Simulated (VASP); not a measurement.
# MnO (I4/mmm) in VASP: electric field gradients with LDA

Aim: the electric field gradients of MnO with LDA.

Everything below comes from runs of VASP 6.6.1. Logs are shortened: lines on timing, memory, paths and dates and some standing lists are left out, and cuts for length are marked.

## (1) The cell of the first run

It takes space group I4/mmm (No. 139, tetragonal). Conventional cell: a = 3.142 Å, b = 3.142 Å, c = 4.488 Å, α = 90.00°, β = 90.00°, γ = 90.00°. Within 2.9 Å of Mn (site symmetry 4/mmm) lie 6 O at 2.22 to 2.24 Å. Within 2.9 Å of O (site symmetry 4/mmm) lie 6 Mn at 2.22 to 2.24 Å.

## (2) Electric field gradients, LDA, collinear spin, ferromagnetic start (zz strain of +1 %)

INCAR reads:

```
PREC = Accurate
ENCUT = 520
EDIFF = 1E-8
ISMEAR = -1
SIGMA = 0.05
LREAL = F
LASPH = T
NELM = 200
ALGO = Normal
ISIF = 2
LWAVE = F
LCHARG = F
ISPIN = 2
MAGMOM = 4 0
LORBIT = 11
LMAXMIX = 4
GGA = CA
LEFG = T
NBANDS = 20
GGA_COMPAT = F
```

KPOINTS reads:

```
Automatic mesh
0
Gamma
  16 16 16
```

POSCAR reads:

```
MnO
1.0
    0.0000000000      2.2220000000      2.2442200000
    2.2220000000      0.0000000000      2.2442200000
    2.2220000000      2.2220000000      0.0000000000
Mn O
1 1
Direct
    0.0000000000      0.0000000000      0.0000000000
    0.5000000000      0.5000000000      0.5000000000
```

Potentials or basis: VASP PAW LDA potentials, release 64 (Mn_pv, O).

The run is started by

```sh
cat potpaw_LDA.64/Mn_pv/POTCAR potpaw_LDA.64/O/POTCAR > POTCAR
mpirun -np 1 vasp_std > vasp.out
```

OUTCAR:

```text
PREC = Accurate
   ENCUT = 520
   EDIFF = 1E-8
   ISMEAR = -1
   LREAL = F
   LASPH = T
   NELM = 200
   ISIF = 2
   ISPIN = 2
   LORBIT = 11
   GGA = CA

 ion  position               nearest neighbor table
   1  0.000  0.000  0.000-   2 2.22   2 2.22   2 2.22   2 2.22   2 2.24   2 2.24
   2  0.500  0.500  0.500-   1 2.22   1 2.22   1 2.22   1 2.22   1 2.24   1 2.24

  LATTYP: Found a body centered tetragonal cell.
 ALAT       =     3.1423825356
 C/A-ratio  =     1.4283556980

  Lattice vectors:

 A1 = (  -2.2220000000,   0.0000000000,   2.2442200000)
 A2 = (   2.2220000000,   0.0000000000,   2.2442200000)
 A3 = (   0.0000000000,   2.2220000000,  -2.2442200000)

Analysis of symmetry for initial positions (statically):
=====================================================================
 Subroutine PRICEL returns:
 Original cell was already a primitive cell.

 Routine SETGRP: Setting up the symmetry group for a
 body centered tetragonal supercell.

 Subroutine GETGRP returns: Found 16 space group operations
 (whereof 16 operations were pure point group operations)
 out of a pool of 16 trial point group operations.

The static configuration has the point symmetry D_4h.

Analysis of symmetry for dynamics (positions and initial velocities):
=====================================================================
 Subroutine PRICEL returns:
 Original cell was already a primitive cell.

 Routine SETGRP: Setting up the symmetry group for a
 body centered tetragonal supercell.

 Subroutine GETGRP returns: Found 16 space group operations
 (whereof 16 operations were pure point group operations)
 out of a pool of 16 trial point group operations.

The dynamic configuration has the point symmetry D_4h.

Analysis of structural, dynamic, and magnetic symmetry:
=====================================================================
 Subroutine PRICEL returns:
 Original cell was already a primitive cell.

 Routine SETGRP: Setting up the symmetry group for a
 body centered tetragonal supercell.

 Subroutine GETGRP returns: Found 16 space group operations
 (whereof 16 operations were pure point group operations)
 out of a pool of 16 trial point group operations.

[... 156 lines left out ...]
 k-point     1 :       0.0000    0.0000    0.0000
  band No.  band energies     occupation
      1     -42.6474      1.00000
      2     -42.6474      1.00000
      3     -42.6444      1.00000
      4     -12.8738      1.00000
      5       3.2909      1.00000
      6       3.2909      1.00000
[... 541 lines left out ...]
     19      26.7838      0.00000
     20      27.8530      0.00000

 [... further k-points ...]

 spin component 2

 k-point     1 :       0.0000    0.0000    0.0000
  band No.  band energies     occupation
      1     -38.5362      1.00000
      2     -38.5362      1.00000
      3     -38.5216      1.00000
      4     -12.4274      1.00000
      5       3.7107      1.00000
      6       3.7107      1.00000
[... 541 lines left out ...]
     19      28.3417      0.00000
     20      29.4419      0.00000

 [... further k-points ...]
[... 5 lines left out ...]
  --------------------------------------------------------------------------------------
  -------------------------------------------------------------------------------------
  Total       -2.4865182     -2.4865182     -2.4182658      0.0000000      0.0000000     -0.0000000
  in kB     -179.7706104   -179.7706104   -174.8360889      0.0000000      0.0000000     -0.0000000
  external PRESSURE =    -178.1257699 kB  Pullay stress =       0.0000000 kB

 VOLUME and BASIS-vectors are now :
 -----------------------------------------------------------------------------
  energy-cutoff  :      520.00
  volume of cell :       22.16
      direct lattice vectors                 reciprocal lattice vectors
     0.000000000  2.222000000  2.244220000    -0.225022502  0.225022502  0.222794557
     2.222000000  0.000000000  2.244220000     0.225022502 -0.225022502  0.222794557
     2.222000000  2.222000000  0.000000000     0.225022502  0.225022502 -0.222794557

 POSITION                                       TOTAL-FORCE (eV/Angst)
 -----------------------------------------------------------------------------------
      0.00000      0.00000      0.00000         0.000000      0.000000     -0.000000
      2.22200      2.22200      2.24422        -0.000000     -0.000000      0.000000
 -----------------------------------------------------------------------------------
    total drift:                                0.000000     -0.000000     -0.000000

  FREE ENERGIE OF THE ION-ELECTRON SYSTEM (eV)
  ---------------------------------------------------
  free  energy   TOTEN  =       -17.5713383030 eV

  energy  without entropy=      -17.5623656228  energy(sigma->0) =      -17.56685196

 Electric field gradients (V/A^2)
---------------------------------------------------------------------
 ion       V_xx      V_yy      V_zz      V_xy      V_xz      V_yz
---------------------------------------------------------------------
   1      -1.226    -1.226     2.453     0.004     0.003     0.003
   2       0.768     0.768    -1.535     0.000     0.000     0.000
---------------------------------------------------------------------

 Electric field gradients after diagonalization (V/A^2)
 (convention: |V_zz| > |V_xx| > |V_yy|)
----------------------------------------------------------------------
 ion       V_xx      V_yy      V_zz     asymmetry (V_yy - V_xx)/ V_zz
----------------------------------------------------------------------
   1      -1.231    -1.222     2.453       0.004
   2       0.768     0.767    -1.535       0.000
----------------------------------------------------------------------

           NMR quadrupolar parameters

 Cq : quadrupolar parameter    Cq=e*Q*V_zz/h
 eta: asymmetry parameters     (V_yy - V_xx)/ V_zz
 Q  : nuclear electric quadrupole moment in mb (millibarn)
----------------------------------------------------------------------
 ion       Cq(MHz)       eta       Q (mb)
----------------------------------------------------------------------
   1       0.006       0.004       1.000
   2      -0.004       0.000       1.000
----------------------------------------------------------------------

 total charge

# of ion       s       p       d       tot
------------------------------------------
    1        0.205   6.174   4.990  11.369
    2        1.550   3.372   0.000   4.922
--------------------------------------------------
tot          1.755   9.546   4.990  16.291

 magnetization (x)

# of ion       s       p       d       tot
------------------------------------------
    1        0.029   0.020   4.097   4.146
    2        0.029   0.158   0.000   0.187
--------------------------------------------------
tot          0.058   0.178   4.097   4.334
```

OSZICAR:

```text
N       E                     dE             d eps       ncg     rms          rms(c)
DAV:   1     0.167843124377E+03    0.16784E+03   -0.10301E+04 28088   0.111E+03
DAV:   2    -0.115818378318E+02   -0.17942E+03   -0.16739E+03 28792   0.325E+02
DAV:   3    -0.198695115216E+02   -0.82877E+01   -0.81981E+01 31592   0.757E+01
DAV:   4    -0.199316153917E+02   -0.62104E-01   -0.62089E-01 32008   0.678E+00
DAV:   5    -0.199321834258E+02   -0.56803E-03   -0.56802E-03 31432   0.647E-01    0.133E+01
DAV:   6    -0.180993998494E+02    0.18328E+01   -0.98214E+00 38276   0.352E+01    0.130E+01
DAV:   7    -0.175991397878E+02    0.50026E+00   -0.15219E+00 33016   0.186E+01    0.739E+00
DAV:   8    -0.175898886707E+02    0.92511E-02   -0.15764E-01 31364   0.283E+00    0.455E+00
DAV:   9    -0.175657706484E+02    0.24118E-01   -0.42235E-02 35052   0.230E+00    0.161E+00
DAV:  10    -0.175716628438E+02   -0.58922E-02   -0.11523E-02 31140   0.132E+00    0.226E-01
DAV:  11    -0.175713002755E+02    0.36257E-03   -0.20049E-03 31440   0.344E-01    0.172E-01
DAV:  12    -0.175713392219E+02   -0.38946E-04   -0.16176E-04 35108   0.149E-01    0.364E-02
DAV:  13    -0.175713348744E+02    0.43476E-05   -0.21625E-05 31912   0.350E-02    0.263E-02
DAV:  14    -0.175713385925E+02   -0.37181E-05   -0.42981E-06 31836   0.169E-02    0.781E-03
DAV:  15    -0.175713383132E+02    0.27933E-06   -0.45589E-07 32768   0.629E-03    0.147E-03
DAV:  16    -0.175713383044E+02    0.87844E-08   -0.12016E-07 31012   0.248E-03    0.463E-04
DAV:  17    -0.175713383030E+02    0.14275E-08   -0.13016E-09 17524   0.391E-04
   1 F= -.17571338E+02 E0= -.17566852E+02  d E =-.897268E-02  mag=     4.5694
```

stdout:

```text
POSCAR found type information on POSCAR MnO
 POSCAR found :  2 types and       2 ions
 scaLAPACK will be used
 LDA part: xc-table for (Slater(with rela. corr.)+CA(PZ))
 , standard interpolation
 POSCAR, INCAR and KPOINTS ok, starting setup
 FFT: planning ... GRIDC
 FFT: planning ... GRID_SOFT
 FFT: planning ... GRID
 WAVECAR not read
 entering main loop
ion   1

ion   2
```

Run time: 2.8 min. Hardware: 1 thread of Intel Xeon 8259CL, shared host; peak memory 0.32 GiB.

Results:

```yaml
Free_energy: -17.5713 eV
Pressure: -17.8 GPa
Net_moment: 4.57 μB per cell
Site_moments: Mn +4.15; O +0.19 μB
Largest_electric_field_gradient_by_atom: Mn +2.5; O -1.5 V/Å²
Valence_electrons_inside_the_program's_atomic_spheres: Mn 11.37; O 4.92
```

Stress tensor (GPa, compression positive):
```
-17.98   0.00   0.00
  0.00 -17.98   0.00
  0.00   0.00 -17.48
```

Electric field gradients, principal values (V/Å²):
| atom | least | middle | greatest (by size) |
| --- | --- | --- | --- |
| 1 Mn | -1.222 | -1.231 | 2.453 |
| 2 O | 0.767 | 0.768 | -1.535 |

Caveat: the cell differs from its parent crystal (zz strain of +1 %); the cell stands under tension; without QUAD_EFG the Cq values of the log hold for a quadrupole moment of 1 mb, not for the nuclei; a cell with one magnetic atom can't hold antiferromagnetic order, which such compounds often take.
